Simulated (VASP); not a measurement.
Runs of VASP 6.6.1 on CaZn. The structure is that of space group R-3m (No. 166), or close to it. The cells are those of the table. 

| cell | further INCAR settings | gap on the mesh (eV) | pressure (GPa) |
| --- | --- | --- | --- |
| a = 3.864 Å, angles 80.0°, 2 atoms | ALGO = Fast; EDIFF = 1e-06; NBANDS = 18 | none | (b) |
| a = 4.015 Å, angles 70.1°, 2 atoms | ALGO = Fast; EDIFF = 1e-06; NBANDS = 18 | none | (a) |
| a = 3.847 Å, angles 81.8°, 2 atoms | ALGO = Fast; EDIFF = 1e-07; NBANDS = 18 | none | -3.1 |
| a = 3.824 Å, angles 85.1°, 2 atoms | ALGO = Fast; EDIFF = 1e-06; NBANDS = 18 | none | -3.7 |
| a = 3.944 Å, angles 74.0°, 2 atoms | ALGO = Fast; EDIFF = 1e-07; NBANDS = 18 | none | -1.0 |

Alike in all rows: task single point; level PBEsol; potentials or basis VASP PAW PBE potentials, release 64 (Ca_sv, Zn); no spin polarisation; k mesh 15 × 15 × 15; cutoff (eV) 520; smearing gaussian 0.15 eV.

Q: Fill in the values left out.

A: (a) -0.4; (b) -2.6.

Caveats: the PAW data sets were made with another functional, which shifts forces and pressure a little; the cell stands under tension (at least some runs).

A gap of «none» marks levels without a gap at the run's occupations.

Time and hardware: 5 timed runs behind this (PBEsol single point; inputs of 2 atoms) took 3.1 to 5.2 min of wall time each (median 4.2 min), on one MPI rank of Intel Xeon Platinum 8488C (Sapphire Rapids). Launch command: `mpirun -np 1 vasp_std > vasp.out`. The hosts were shared with other jobs.
